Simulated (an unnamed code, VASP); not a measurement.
This is a calculation of GaF for VASP 6.6.1.

INCAR

```
SYSTEM = GaF
ALGO     = Normal         ! electronic algorithm
EDIFF    = 1E-6           ! SCF threshold, eV
ENCUT    = 600            ! plane-wave cutoff, eV
GGA      = PE             ! functional
GGA_COMPAT= .FALSE.      
ISIF     = 2              ! what is computed and relaxed
ISMEAR   = -1             ! smearing method
LASPH    = .TRUE.         ! aspherical terms in the spheres
LCHARG   = .FALSE.        ! write CHGCAR
LREAL    = .FALSE.        ! projectors in reciprocal space
LWAVE    = .FALSE.        ! write WAVECAR
NBANDS   = 17             ! bands
NELM     = 120            ! most SCF steps
PREC     = Accurate       ! precision mode
SIGMA    = 0.05           ! smearing width, eV
```

The input KPOINTS:

```
k-points
0
G
  9 9 7
  0 0 0
```

The input POSCAR:

```
GaF
1.0
    2.8682742805      0.0000000000      0.0000000000
    0.0000000000      2.8682742805      0.0000000000
    0.0000000000      0.0000000000      3.8898473503
Ga F
1 1
Direct
    0.0000000000      0.0000000000      0.0000000000
    0.5000000000      0.5000000000      0.5000000000
```

Potentials or basis: VASP PAW PBE potentials, release 64 (Ga_d, F).

The run is started by

```sh
$ cat potpaw_PBE.64/Ga_d/POTCAR potpaw_PBE.64/F/POTCAR > POTCAR
$ mpirun -np 1 vasp_std > vasp.out
```

Problem. Set up the same calculation for the unnamed code. Potentials there: all-electron LAPW, scalar-relativistic.

Solution. As run (the cutoff follows the program's own potentials):

Contents of input.yaml:

```yaml
crystal:
  lattice:
    - [2.8682742805, 0.0, 0.0]
    - [0.0, 2.8682742805, 0.0]
    - [0.0, 0.0, 3.8898473503]
  atoms:
    - { symbol: Ga, position: [0.0, 0.0, 0.0] }
    - { symbol: F, position: [0.5, 0.5, 0.5] }
kpoints:
  mp_grid: { grid: [9, 9, 7] }
scf:
  occupations: { method: fermi_dirac, width: 0.05 }
hamiltonian:
  xc: pbe
  pseudopotentials: { kind: all_electron, lapw: { basis_error: 0.0005 } }
output:
  forces: true
  stress: true
  eigenvalues: true
```

Potentials or basis: all-electron LAPW, scalar-relativistic.

Run with:

```console
$ dft run input.yaml --threads 1 --pin off --max-ram 3072MiB --backend cpu --events-out ev --progress --plain --runs-dir out
```

Both were run:

|  | VASP | unnamed code | unnamed code less VASP |
| --- | --- | --- | --- |
| gap on the k mesh at the Fermi level (eV) | 0.25 | 0.25 | -0.002 |
| least direct gap on the mesh (eV) | 1.58 | 1.58 | +0.001 |
| pressure (GPa) | -3.4 | -3.1 | +0.23 |
| traceless stress, the component that is largest in VASP (GPa) | -10.15 | -10.13 | +0.025 |

The unnamed code ran all-electron here, and VASP with PAW potentials.

Time and hardware:

|  | VASP | unnamed code |
| --- | --- | --- |
| wall time | not given | 25 s |
| run on | 1 core | 1 thread |
| processor | Intel Xeon 8259CL | Intel Xeon at 2.5 GHz (Skylake/Cascade Lake) |
| launch command | `mpirun -np 1 vasp_std > vasp.out` | `dft run input.yaml --threads 1 --pin off --max-ram 3072MiB --backend cpu --events-out ev --progress --plain --runs-dir out` |

Each run was timed once on a host shared with other jobs, which can slow it. A time includes anything else that the run computed. The unnamed code was a development build.
